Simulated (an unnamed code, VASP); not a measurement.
## CuSn2O2 in VASP and in the unnamed code

The input INCAR:

```
PREC = Accurate
ENCUT = 520
EDIFF = 1E-7
ISMEAR = 0
SIGMA = 0.05
LREAL = False
LASPH = True
NELM = 150
ALGO = Normal
ISIF = 2
LWAVE = False
LCHARG = True
ISPIN = 2
MAGMOM = 0 0 0 0 1
LORBIT = 11
LMAXMIX = 4
LDIPOL = True
IDIPOL = 3
DIPOL = 0.5 0.5 0.303
GGA = PE
IVDW = 12
LELF = True
LVHAR = True
LVACPOTAV = True
NBANDS = 38
```

File KPOINTS:

```
regular mesh
0
Gamma
  7 7 1
```

File POSCAR:

```
CuSn2O2
1.0
    3.8201708766      0.0000000000      0.0000000000
    0.0000000000      3.8201708766      0.0000000000
    0.0000000000      0.0000000000     19.3630360333
Sn O Cu
2 2 1
Direct
    0.5000000000      0.0000000000      0.2065791745
    0.0000000000      0.5000000000      0.3286176828
    0.0000000000      0.0000000000      0.2675984287
    0.5000000000      0.5000000000      0.2675984287
    0.0000000000      0.8750000000      0.4422362288
```

Input for the unnamed code:

```yaml
crystal:
  lattice:
    - [3.8201708766, 0.0, 0.0]
    - [0.0, 3.8201708766, 0.0]
    - [0.0, 0.0, 19.3630360333]
  atoms:
    - { symbol: Sn, position: [0.5, 0.0, 0.2065791745] }
    - { symbol: O, position: [0.0, 0.0, 0.2675984287] }
    - { symbol: O, position: [0.5, 0.5, 0.2675984287] }
    - { symbol: Sn, position: [0.0, 0.5, 0.3286176828] }
    - { symbol: Cu, position: [0.0, 0.875, 0.4422362288], spin: 1.0 }
basis:
  ecutwfc: 420
kpoints:
  mp_grid: { grid: [7, 7, 1] }
hamiltonian:
  xc: pbe
  pseudopotentials: { kind: paw, paw: { folder: soft_1 } }
  dispersion: d3bj
scf:
  occupations: { method: gaussian, width: 0.05 }
output:
  forces: true
  eigenvalues: true
  populations: true
magnetization:
  spin_polarized: true
efield:
  axis: 3
  dipole_correction: true
  ramp_width: 0.04
```

Alike in both runs: task single point; functional PBE; dispersion D3(BJ); k mesh 7 × 7 × 1; occupations gaussian, width 0.05 eV; collinear spin.

```csv
,VASP,unnamed code
version,VASP 6.6.1,unnamed code
potentials or method,"VASP PAW PBE potentials, release 64 (Sn_d, O, Cu)","scalar-relativistic, plane waves, PAW"
plane-wave cutoff (eV),520,420
valence electrons in the cell,51,59
```

|  | VASP | unnamed code | unnamed code less VASP |
| --- | --- | --- | --- |
| gap on the k mesh at the Fermi level (eV) | none | none | - |
| rms of the force components (eV/Å) | 0.171 | 0.167 | -0.0040 |
| net moment per atom (μB) | 0.00 | 0.00 | 0.000 |
| work function, face that differs most (eV) | 4.18 | 4.20 | +0.013 |

A gap of «none» marks a metal or a gap that the smearing closes. VASP's potentials hold 51 valence electrons a cell and the unnamed code's 59, so a difference there can come from the potentials and not from the codes. The unnamed code's warnings: seeded moment not kept, stability check not made.

How long it took:

|  | VASP | unnamed code |
| --- | --- | --- |
| wall time | not given | 71 s |
| run on | 1 core | 1 thread |
| processor | Intel Xeon 8259CL | Arm Neoverse V1 |
| launch command | `mpirun -np 1 vasp_std > vasp.out` | `dft run input.yaml --threads 1 --pin off --max-ram 3072MiB --backend cpu --events-out ev --progress --plain --runs-dir out` |

Each time is that of a single run on a shared host, so it is rough. A run may also have computed things that aren't shown. The unnamed code was a development build.
